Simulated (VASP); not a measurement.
# BiH2 (R3m) in VASP: single point with PBE

Aim: the single point of BiH2 with PBE.

All numbers are computed with VASP 6.6.1; they aren't measurements. Logs are shortened: lines on timing, memory, paths and dates and some standing lists are left out, and cuts for length are marked.

**1. The cell of the first run**

Symmetry: R3m, No. 160, trigonal system. Conventional cell: a = 3.827 Å, b = 3.827 Å, c = 12.769 Å, α = 90.00°, β = 90.00°, γ = 120.00°. Bi (site symmetry 3m) has 4 H at 1.83 to 2.22 Å within 2.4 Å. Within 2.4 Å of H (site symmetry 3m) lie 1 Bi at 1.83 Å. H (site symmetry 3m) has 3 Bi at 2.22 Å and 4 H at 2.63 to 2.74 Å within 2.9 Å.

**2. Single point, PBE**

INCAR

```
PREC = Accurate ; ENCUT = 500
EDIFF = 1E-6 ; ISMEAR = 0
SIGMA = 0.1 ; LREAL = F
LASPH = T ; NELM = 120
ALGO = Normal ; ISIF = 2
LWAVE = F ; LCHARG = T
GGA = PE ; LELF = T
LVHAR = T ; NBANDS = 16
GGA_COMPAT = F
```

KPOINTS

```
Automatic mesh
0
Gamma
  6 6 6
```

POSCAR

```
BiH2
1.0
    1.9134006724      1.1047023933      4.2562680441
   -1.9134006724      1.1047023933      4.2562680441
    0.0000000000     -2.2094047865      4.2562680441
Bi H
1 2
Direct
   -0.0580158329     -0.0580158329     -0.0580158329
    0.7985622586      0.7985622586      0.7985622586
    0.5927535743      0.5927535743      0.5927535743
```

Potentials or basis: VASP PAW PBE potentials, release 64 (Bi_d, H).

Run with:

```sh
cat potpaw_PBE.64/Bi_d/POTCAR potpaw_PBE.64/H/POTCAR > POTCAR
mpirun -np 1 vasp_std > vasp.out
```

OUTCAR:

```text
PREC = Accurate
   ENCUT = 500
   EDIFF = 1E-6
   ISMEAR = 0
   LREAL = F
   LASPH = T
   NELM = 120
   ISIF = 2
   GGA = PE

 ion  position               nearest neighbor table
   1  0.942  0.942  0.942-   2 1.83   3 2.22   3 2.22   3 2.22
   2  0.799  0.799  0.799-   1 1.83
   3  0.593  0.593  0.593-   1 2.22   1 2.22   1 2.22

  LATTYP: Found a trigonal (rhomboedric) cell.
 ALAT       =     4.7955486833
 COS(alpha) =     0.6816057385

  Lattice vectors:

 A1 = (   1.9134006724,   1.1047023933,   4.2562680441)
 A2 = (  -1.9134006724,   1.1047023933,   4.2562680441)
 A3 = (   0.0000000000,  -2.2094047865,   4.2562680441)

Analysis of symmetry for initial positions (statically):
=====================================================================
 Subroutine PRICEL returns:
 Original cell was already a primitive cell.

 Routine SETGRP: Setting up the symmetry group for a
 trigonal (rhombohedral) supercell.

 Subroutine GETGRP returns: Found  6 space group operations
 (whereof  6 operations were pure point group operations)
 out of a pool of 12 trial point group operations.

The static configuration has the point symmetry C_3v.

Analysis of symmetry for dynamics (positions and initial velocities):
=====================================================================
 Subroutine PRICEL returns:
 Original cell was already a primitive cell.

 Routine SETGRP: Setting up the symmetry group for a
 trigonal (rhombohedral) supercell.

 Subroutine GETGRP returns: Found  6 space group operations
 (whereof  6 operations were pure point group operations)
 out of a pool of 12 trial point group operations.

The dynamic configuration has the point symmetry C_3v.

 Subroutine INISYM returns: Found  6 space group operations
 (whereof  6 operations are pure point group operations),
 and found     1 'primitive' translations

----------------------------------------------------------------------------------------

                                     Primitive cell

  volume of cell :      53.9798

  direct lattice vectors                    reciprocal lattice vectors
     1.913400672  1.104702393  4.256268044     0.261314845  0.150870196  0.078315870
    -1.913400672  1.104702393  4.256268044    -0.261314845  0.150870196  0.078315870
     0.000000000 -2.209404786  4.256268044     0.000000000 -0.301740392  0.078315870

  length of vectors
     4.795548683  4.795548683  4.795548683     0.311738095  0.311738095  0.311738095

  position of ions in fractional coordinates (direct lattice)
     0.941984167  0.941984167  0.941984167
     0.798562259  0.798562259  0.798562259
     0.592753574  0.592753574  0.592753574

  ion indices of the primitive-cell ions
   primitive index   ion index
                 1           1
                 2           2
                 3           3

----------------------------------------------------------------------------------------

 KPOINTS: Automatic mesh

Automatic generation of k-mesh.
 Grid dimensions read from file:
 generate k-points for:    6    6    6

 Generating k-lattice:

  Cartesian coordinates                     Fractional coordinates (reciprocal lattice)
     0.043552474  0.025145033  0.013052645     0.166666667  0.000000000  0.000000000
    -0.043552474  0.025145033  0.013052645     0.000000000  0.166666667  0.000000000
     0.000000000 -0.050290065  0.013052645     0.000000000  0.000000000  0.166666667

  Length of vectors
     0.051956349  0.051956349  0.051956349

  Shift w.r.t. Gamma in fractional coordinates (k-lattice)
     0.000000000  0.000000000  0.000000000

 Subroutine IBZKPT returns following result:
 ===========================================

 Found     32 irreducible k-points:

 Following reciprocal coordinates:
            Coordinates               Weight
  0.000000  0.000000  0.000000      1.000000
  0.166667  0.000000 -0.000000      6.000000
  0.333333  0.000000 -0.000000      6.000000
  0.500000 -0.000000 -0.000000      3.000000
  0.166667  0.166667 -0.000000      6.000000
  0.333333  0.166667  0.000000     12.000000
[... 16 lines left out ...]
  0.500000  0.500000  0.166667      6.000000
 -0.333333  0.500000  0.166667     12.000000
 [... further k-points ...]
   k-points           NKPTS =     32   k-points in BZ     NKDIM =     32   number of bands    NBANDS=     16
   number of dos      NEDOS =    301   number of ions     NIONS =      3
   total plane-waves  NPLWV =  46656
   dimension x,y,z NGX =    36 NGY =   36 NGZ =   36
   dimension x,y,z NGXF=    72 NGYF=   72 NGZF=   72
   ions per type =               1   2
   NGX,Y,Z   is equivalent  to a cutoff of  12.48, 12.48, 12.48 a.u.
   NGXF,Y,Z  is equivalent  to a cutoff of  24.96, 24.96, 24.96 a.u.
 SYSTEM =  unknown system
   PREC   = accura    normal or accurate (medium, high low for compatibility)
   ISTART =      0    job   : 0-new  1-cont  2-samecut
   ICHARG =      2    charge: 1-file 2-atom 10-const
   ISPIN  =      1    spin polarized calculation?
   LNONCOLLINEAR =      F non collinear calculations
   LSORBIT =      F    spin-orbit coupling
   LASPH  =      T    aspherical Exc in radial PAW
   ENCUT  =  500.0 eV  36.75 Ry    6.06 a.u.   8.74  8.74  8.74*2*pi/ulx,y,z
   NELM   =    120;   NELMIN=  2; NELMDL= -5     # of ELM steps
   EDIFF  = 0.1E-05   stopping-criterion for ELM
   LREAL  =      F    real-space projection
   EDIFFG = 0.1E-04   stopping-criterion for IOM
   NSW    =      0    number of steps for IOM
   IBRION =     -1    ionic relax: 0-MD 1-quasi-New 2-CG
   NFREE  =      0    steps in history (QN), initial steepest desc. (CG)
   ISIF   =      2    stress and relaxation
   ISYM   =      2    0-nonsym 1-usesym 2-fastsym
   POTIM  = 0.5000    time-step for ionic-motion
   TEBEG  =    0.0;   TEEND  =   0.0 temperature during run
   PSTRESS=    0.0 pullay stress
   NELECT =      17.0000    total number of electrons
   NUPDOWN=      -1.0000    fix difference up-down
   EMIN   =  10.00;   EMAX   =-10.00  energy-range for DOS
   EFERMI =   0.00;   METHOD = LEGACY
   ISMEAR =     0;   SIGMA  =   0.10  broadening in eV -4-tet -1-fermi 0-gaus
   EFERMI_NEDOS =   21; number of points for ismear=-14 and -15
   IALGO  =     38    algorithm
   IMIX   =      4    mixing-type and parameters
     AMIX     =   0.40;   BMIX     =  1.00
     AMIX_MAG =   1.60;   BMIX_MAG =  1.00
  volume/ion in A,a.u.               =      17.99       121.42
  Fermi-wavevector in a.u.,A,eV,Ry     =   1.113817  2.104810 16.879240  1.240589
  Thomas-Fermi vector in A             =   2.250406
   LORBIT       =      0    0 simple, 1 ext, 2 COOP (PROOUT), +10 PAW based schemes
   GGA     = PE    functional components
   LHFCALC =     F    Hartree Fock is set to
   AEXX    =    0.0000 exact exchange contribution
   IVDW    =     0    specifies the selected vdW correction
   LEPSILON=     F    determine dielectric tensor
   LRPA    =     F    only Hartree local field effects (RPA)
 non-spin polarized calculation
 Gauss-broadening in eV      SIGMA  =   0.10
  energy-cutoff  :      500.00
  volume of cell :       53.98
 maximum number of plane-waves:      1379
   NGX = 17   NGY = 17   NGZ = 17

 number of electron      17.0000000 magnetization

 Free energy of the ion-electron system (eV)
  ---------------------------------------------------
  ext. energy  EPLUGINS =         0.00000000
  ---------------------------------------------------
  free energy    TOTEN  =        -9.22357853 eV

  energy without entropy =       -9.21637396  energy(sigma->0) =       -9.21997625

 E-fermi :   3.6716     XC(G=0):  -8.3633

 val. band max:        3.6092782134   @ k =   0.5000   0.3333   0.1667
 cond. band min:       3.6736510728   @ k =  -0.1667   0.1667   0.0000
 fundamental gap:      0.0643728594
 Fermi energy:         3.6716069382

 k-point     1 :       0.0000    0.0000    0.0000
  band No.  band energies     occupation
      1     -19.4652      2.00000
      2     -19.4620      2.00000
      3     -19.4620      2.00000
      4     -19.3767      2.00000
      5     -19.3767      2.00000
      6      -9.0898      2.00000
[... 8 lines left out ...]
     15      12.6628      0.00000
     16      15.0813      0.00000

 k-point     2 :       0.1667    0.0000   -0.0000
  band No.  band energies     occupation
      1     -19.4700      2.00000
      2     -19.4501      2.00000
      3     -19.4470      2.00000
      4     -19.3822      2.00000
      5     -19.3783      2.00000
      6      -8.7744      2.00000
[... 8 lines left out ...]
     15      13.4067      0.00000
     16      13.9846      0.00000

 k-point     3 :       0.3333    0.0000   -0.0000
  band No.  band energies     occupation
      1     -19.4819      2.00000
      2     -19.4246      2.00000
      3     -19.4169      2.00000
      4     -19.3932      2.00000
      5     -19.3815      2.00000
      6      -7.9538      2.00000
[... 8 lines left out ...]
     15      13.9709      0.00000
     16      14.9720      0.00000

 k-point     4 :       0.5000   -0.0000   -0.0000
  band No.  band energies     occupation
      1     -19.4880      2.00000
      2     -19.4123      2.00000
      3     -19.4018      2.00000
      4     -19.3983      2.00000
      5     -19.3832      2.00000
      6      -7.3524      2.00000
[... 8 lines left out ...]
     15      12.5949      0.00000
     16      16.0126      0.00000

 k-point     5 :       0.1667    0.1667   -0.0000
  band No.  band energies     occupation
      1     -19.4703      2.00000
      2     -19.4493      2.00000
      3     -19.4470      2.00000
      4     -19.3827      2.00000
      5     -19.3775      2.00000
      6      -8.7447      2.00000
[... 8 lines left out ...]
     15      13.9200      0.00000
     16      14.8710      0.00000

 k-point     6 :       0.3333    0.1667    0.0000
  band No.  band energies     occupation
      1     -19.4683      2.00000
      2     -19.4467      2.00000
      3     -19.4188      2.00000
      4     -19.3898      2.00000
      5     -19.3810      2.00000
      6      -8.1444      2.00000
[... 8 lines left out ...]
     15      14.6390      0.00000
     16      16.0935      0.00000

 k-point     7 :       0.5000    0.1667    0.0000
  band No.  band energies     occupation
      1     -19.4702      2.00000
      2     -19.4243      2.00000
      3     -19.4072      2.00000
      4     -19.3956      2.00000
      5     -19.3858      2.00000
      6      -7.3463      2.00000
[... 8 lines left out ...]
     15      13.9887      0.00000
     16      15.0912      0.00000

 k-point     8 :      -0.3333    0.1667    0.0000
  band No.  band energies     occupation
      1     -19.4703      2.00000
      2     -19.4240      2.00000
      3     -19.4076      2.00000
      4     -19.3960      2.00000
      5     -19.3858      2.00000
      6      -7.4038      2.00000
[... 8 lines left out ...]
     15      14.6991      0.00000
     16      15.4790      0.00000

 k-point     9 :      -0.1667    0.1667    0.0000
  band No.  band energies     occupation
      1     -19.4681      2.00000
      2     -19.4472      2.00000
      3     -19.4192      2.00000
      4     -19.3899      2.00000
      5     -19.3815      2.00000
      6      -8.2206      2.00000
[... 8 lines left out ...]
     15      15.2376      0.00000
     16      16.2069      0.00000
[... 172 lines left out ...]
 k-point    19 :       0.3333    0.3333    0.1667
  band No.  band energies     occupation
      1     -19.4702      2.00000
      2     -19.4472      2.00000
      3     -19.4470      2.00000
      4     -19.3823      2.00000
      5     -19.3765      2.00000
      6      -8.5785      2.00000
[... 8 lines left out ...]
     15      14.4200      0.00000
     16      15.3120      0.00000

 k-point    20 :       0.5000    0.3333    0.1667
  band No.  band energies     occupation
      1     -19.4684      2.00000
      2     -19.4457      2.00000
      3     -19.4177      2.00000
      4     -19.3896      2.00000
      5     -19.3801      2.00000
      6      -7.9792      2.00000
[... 8 lines left out ...]
     15      14.3063      0.00000
     16      16.1349      0.00000

 k-point    21 :      -0.3333    0.3333    0.1667
  band No.  band energies     occupation
      1     -19.4706      2.00000
      2     -19.4236      2.00000
      3     -19.4061      2.00000
      4     -19.3965      2.00000
      5     -19.3846      2.00000
      6      -7.2446      2.00000
[... 8 lines left out ...]
     15      15.0866      0.00000
     16      15.8819      0.00000

 k-point    22 :      -0.1667    0.3333    0.1667
  band No.  band energies     occupation
      1     -19.4710      2.00000
      2     -19.4231      2.00000
      3     -19.4072      2.00000
      4     -19.3970      2.00000
      5     -19.3847      2.00000
      6      -7.3647      2.00000
[... 8 lines left out ...]
     15      15.3817      0.00000
     16      16.2891      0.00000

 k-point    23 :       0.5000    0.5000    0.1667
  band No.  band energies     occupation
      1     -19.4830      2.00000
      2     -19.4207      2.00000
      3     -19.4169      2.00000
      4     -19.3943      2.00000
      5     -19.3789      2.00000
      6      -7.7026      2.00000
[... 8 lines left out ...]
     15      15.3557      0.00000
     16      16.4293      0.00000

 k-point    24 :      -0.3333    0.5000    0.1667
  band No.  band energies     occupation
      1     -19.4713      2.00000
      2     -19.4230      2.00000
      3     -19.4059      2.00000
      4     -19.3971      2.00000
      5     -19.3836      2.00000
      6      -7.2001      2.00000
[... 8 lines left out ...]
     15      14.7816      0.00000
     16      16.5254      0.00000

 [... further k-points ...]

------------------------ aborting loop because EDIFF is reached ----------------------------------------

  FORCE on cell =-STRESS in cart. coord.  units (eV):
  Direction    XX          YY          ZZ          XY          YZ          ZX
  --------------------------------------------------------------------------------------
  -------------------------------------------------------------------------------------
  Total       -0.0244882     -0.0244882     -0.0515952      0.0000000     -0.0000000      0.0000000
  in kB       -0.7268357     -0.7268357     -1.5314000      0.0000000     -0.0000000      0.0000000
  external PRESSURE =      -0.9950238 kB  Pullay stress =       0.0000000 kB

 VOLUME and BASIS-vectors are now :
 -----------------------------------------------------------------------------
  energy-cutoff  :      500.00
  volume of cell :       53.98
      direct lattice vectors                 reciprocal lattice vectors
     1.913400672  1.104702393  4.256268044     0.261314845  0.150870196  0.078315870
    -1.913400672  1.104702393  4.256268044    -0.261314845  0.150870196  0.078315870
     0.000000000 -2.209404786  4.256268044     0.000000000 -0.301740392  0.078315870

 POSITION                                       TOTAL-FORCE (eV/Angst)
 -----------------------------------------------------------------------------------
      0.00000      0.00000     12.02801         0.000000     -0.000000     -0.004485
      0.00000      0.00000     10.19669         0.000000      0.000000      0.009341
      0.00000      0.00000      7.56875         0.000000     -0.000000     -0.004856
 -----------------------------------------------------------------------------------
    total drift:                               -0.000000      0.000000      0.000153

  FREE ENERGIE OF THE ION-ELECTRON SYSTEM (eV)
  ---------------------------------------------------
  free  energy   TOTEN  =        -9.2235785345 eV

  energy  without entropy=       -9.2163739613  energy(sigma->0) =       -9.21997625
```

It took 32 s on 1 thread of Intel Xeon (Emerald Rapids), shared host; peak memory 0.21 GiB.

Results:

- Free energy: -9.2236 eV
- Pressure: -0.1 GPa
- Largest force: 0.009 eV/Å
- Band gap on the k mesh: zero (an odd number of electrons rules out a gap without spin polarisation)

Forces in eV/Å, atoms in the order of the input:
```
Bi   0.000  0.000 -0.004
H    0.000  0.000  0.009
H    0.000  0.000 -0.005
```

Stress tensor (GPa, compression positive):
```
-0.07  0.00  0.00
 0.00 -0.07  0.00
 0.00  0.00 -0.15
```

Caveat: spin-orbit coupling is left out, which moves the levels of the heavy elements; an odd number of electrons without spin polarisation forces a metal; a magnetic or distorted state may lie lower.

The gap in the log of VASP goes by the Fermi energy; the results here count the filled bands.